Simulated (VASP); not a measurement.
Input of a VASP 6.6.1 run:

INCAR

```
SYSTEM = Y
PREC = Accurate
ENCUT = 520
EDIFF = 1E-6
ISMEAR = 0
SIGMA = 0.15
LREAL = .False.
LASPH = .True.
NELM = 100
ALGO = Normal
ISIF = 2
LWAVE = .False.
LCHARG = .False.
GGA = PS
NBANDS = 12
```

The input KPOINTS:

```
regular mesh
0
Gamma
  16 16 16
  0 0 0
```

Contents of POSCAR:

```
Y
1.0
    0.0000000000      2.4850000000      2.4228750000
    2.4850000000      0.0000000000      2.4228750000
    2.4850000000      2.4850000000      0.0000000000
Y
1
Direct
    0.0000000000      0.0000000000      0.0000000000
```

Potentials or basis: VASP PAW PBE potentials, release 64 (Y_sv).

Run with:

```console
$ cat potpaw_PBE.64/Y_sv/POTCAR > POTCAR
$ mpirun -np 1 vasp_std > vasp.out
```

Problem. Predict the band gap on the k mesh.

Solution. Zero (an odd number of electrons rules out a gap without spin polarisation).

Problem. Estimate the pressure.

Solution. 1.2 GPa.

Stress tensor (GPa, compression positive):
```
0.90 0.00 0.00
0.00 0.90 0.00
0.00 0.00 1.66
```

Caveat: the cell differs from its parent crystal (strain +0.000 along x and y, -0.025 along z); the PAW data sets were made with another functional, which shifts forces and pressure a little.

The PBEsol single point behind this needed 3.4 min of wall time on one MPI rank of Intel Xeon 8259CL. The host was shared with other jobs.
